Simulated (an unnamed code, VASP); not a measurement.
## One calculation of TiRu2, two programs

```
Ti Ru
1.0
     4.28733    0.00000    0.00000
    -2.14366    3.71294    0.00000
     0.00000    0.00000    2.82401
Ti Ru
1 2
Cartesian
  0.0000 0.0000 0.0000
  0.0000 2.4753 1.4120
  2.1437 1.2376 1.4120
```

Alike in both runs: functional PBE; k mesh 6 × 6 × 6; occupations gaussian, width 0.1 eV; no spin polarisation.

The unnamed code relaxed the structure, and its values are those at the end. VASP's run is a single point on that final structure, the one shown.

```csv
,VASP,unnamed code
version,VASP 6.6.1,unnamed code
potentials or method,"VASP PAW PBE potentials, release 64 (Ti_sv, Ru_pv)","scalar-relativistic, plane waves, PAW"
plane-wave cutoff (eV),520,420
valence electrons in the cell,40,44
```

|  | VASP | unnamed code | unnamed code less VASP |
| --- | --- | --- | --- |
| gap on the k mesh at the Fermi level (eV) | none | none | - |
| pressure (GPa) | -0.1 | -0.1 | +0.01 |

A gap of «none» marks a metal or a gap that the smearing closes. With one functional, cell and mesh, what is left measures potentials, basis and numerics. VASP's potentials hold 40 valence electrons a cell and the unnamed code's 44, so a difference there can come from the potentials and not from the codes.

The k mesh is coarse, so the values compare programs but aren't converged.

Run times:

|  | unnamed code | VASP |
| --- | --- | --- |
| wall time | 15 s | not given |
| run on | 1 thread | 1 core |
| processor | Intel Xeon 6975P-C (Granite Rapids) | Intel Xeon Platinum 8259CL (Skylake/Cascade Lake) |
| launch command | `dft run input.yaml --threads 1 --pin off --max-ram 2560MiB --backend cpu --events-out ev --progress --plain --runs-dir out` | `mpirun -np 1 vasp_std > vasp.out` |

Each run was timed once on a shared host, so it is rough. The unnamed code's time covers its whole relaxation, of 15 steps. The unnamed code was a development build.
